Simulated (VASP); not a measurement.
Runs of VASP 6.6.1 on FeMo. The structure is that of space group Fm-3m (No. 225), or close to it. The cells are those of the table. 

```tsv
task	cell	k mesh	cutoff (eV)	gap on the mesh (eV)	pressure (GPa)	relaxed volume (Å³/atom)
single point	a = 3.425 Å, angles 60.0°, 2 atoms	20 × 20 × 20	520	none	0.0	-
relaxation of cell and atoms	relaxed from a = 3.326 Å, angles 60.0°, 2 atoms	6 × 6 × 6	600	none	-0.1	14.19
single point	a = 3.423 Å, angles 60.0°, 2 atoms	6 × 6 × 6	520	none	(a)	-
relaxation of cell and atoms	relaxed from a = 3.423 Å, angles 60.0°, 2 atoms	20 × 20 × 20	600	none	0.0	14.20
```

Alike in all rows: level PBE; potentials or basis VASP PAW PBE potentials, release 64 (Fe, Mo_sv); no spin polarisation; smearing gaussian 0.1 eV.

Problem. Fill in the values left out.

Solution. (a) 0.3.

Caveats: some runs use coarse meshes; the run has no spin polarisation.

A k mesh can miss the band edges, and the runs leave out spin-orbit coupling on Mo.

A gap of «none» marks levels without a gap at the run's occupations.

Wall-clock times with 2 atoms in the input: PBE single point (2 runs), 21 s to 3.4 min each; PBE cell relaxation (2 runs), 65 s to 9.1 min each. They ran on one MPI rank of Intel Xeon 8259CL. Launch command: `mpirun -np 1 vasp_std > vasp.out`. This isn't a like-for-like benchmark. The hosts were shared with other jobs.
